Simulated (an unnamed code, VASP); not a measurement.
Two plane-wave programs on LiC2

```
Li C
1.0
     3.87085   -4.08227    0.00000
     3.87085    4.08227    0.00000
     0.00000    0.00000    2.64041
Li C
2 4
Direct
  0.00000 0.50000 0.00000
  0.50000 0.00000 0.00000
  0.00520 0.18275 0.50000
  0.99480 0.81725 0.50000
  0.18275 0.00520 0.50000
  0.81725 0.99480 0.50000
```

Alike in both runs: functional PBE; k mesh 4 × 4 × 6; occupations gaussian, width 0.1 eV; no spin polarisation.

The unnamed code relaxed the structure, and its values are those at the end. VASP's run is a single point on that final structure, the one shown.

|  | VASP | unnamed code |
| --- | --- | --- |
| version | VASP 6.6.1 | unnamed code |
| potentials or method | VASP PAW PBE potentials, release 64 (Li_sv, C) | scalar-relativistic, plane waves, PAW |
| plane-wave cutoff (eV) | 520 | 420 |
| valence electrons in the cell | 22 | 22 |

The unnamed code gave:

```
gap on the k mesh at the Fermi level (eV) : none
rms of the force components (eV/Å)        : 0.003
```

Which values does VASP return?

gap on the k mesh at the Fermi level (eV): none; rms of the force components (eV/Å): 0.049.

A gap of «none» marks a metal or a gap that the smearing closes.

The k mesh is coarse, so the values compare programs but aren't converged. Noted on VASP's run: the cutoff is under 1.25 times that of the potentials, so the pressure is a little rough.

Cost of the runs:

- unnamed code: 76 s of wall time on 1 thread of an Arm Neoverse V1, started by `dft run input.yaml --threads 1 --pin off --max-ram 2560MiB --backend cpu --events-out ev --progress --plain --runs-dir out`.

Each run was timed once on a host shared with other jobs, which can slow it. The unnamed code's time covers its whole relaxation, of 32 steps. The unnamed code was a development build.
